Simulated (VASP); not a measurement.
Wanted: the native input for a VASP 6.6.1 run.

```yaml
Task: electric field gradients
Functional: PBE
Potentials_or_basis: VASP PAW PBE potentials, release 64 (Ni)
Cutoff: 520 eV
k_mesh: 20 × 20 × 20
Occupations: fermi-dirac, width 0.05 eV
Spin: collinear spin, ferromagnetic start
Starting_moments: "[1.5] μB"
Dipole_correction: no
Further_INCAR_settings: ALGO = Normal; EDIFF = 1e-08; NBANDS = 15
```

The structure of Ni lies in POSCAR:

```
Ni
1.0
    0.0530385000      1.7944692500      1.7944692500
    1.7944692500      0.0530385000      1.7944692500
    1.7944692500      1.7944692500      0.0530385000
Ni
1
Direct
    0.0000000000      0.0000000000      0.0000000000
```

This cell differs from its parent crystal: equal xy, yz and zx shear strains of +3 %.

One way to write it, as run:

INCAR

```
SYSTEM = Ni
PREC = Accurate ; ENCUT = 520
EDIFF = 1E-8 ; ISMEAR = -1
SIGMA = 0.05 ; LREAL = .FALSE.
LASPH = .TRUE. ; NELM = 150
ALGO = Normal ; ISIF = 2
LWAVE = .FALSE. ; LCHARG = .FALSE.
ISPIN = 2 ; MAGMOM = 1.5
LORBIT = 11 ; LMAXMIX = 4
GGA = PE ; LEFG = .TRUE.
NBANDS = 15
```

KPOINTS

```
regular mesh
0
G
  20 20 20
  0 0 0
```

Potentials or basis: VASP PAW PBE potentials, release 64 (Ni).

Launch:

```console
$ cat potpaw_PBE.64/Ni/POTCAR > POTCAR
$ mpirun -np 1 vasp_std > vasp.out
```

It gave:

```yaml
Pressure: -2.2 GPa
Net_moment: 0.63 μB per cell
Site_moments: Ni +0.64 μB
Largest_electric_field_gradient_by_atom: Ni -1.3 V/Å²
Valence_electrons_inside_the_program's_atomic_spheres: Ni 9.29
```

Caveat: the cell differs from its parent crystal (equal xy, yz and zx shear strains of +3 %); without QUAD_EFG the Cq values of the log hold for a quadrupole moment of 1 mb, not for the nuclei.

Wall time 4.3 min on 1 thread of Intel(R) Xeon(R) 6975P-C (Granite Rapids), with other jobs on the host, peak memory 0.29 GiB.
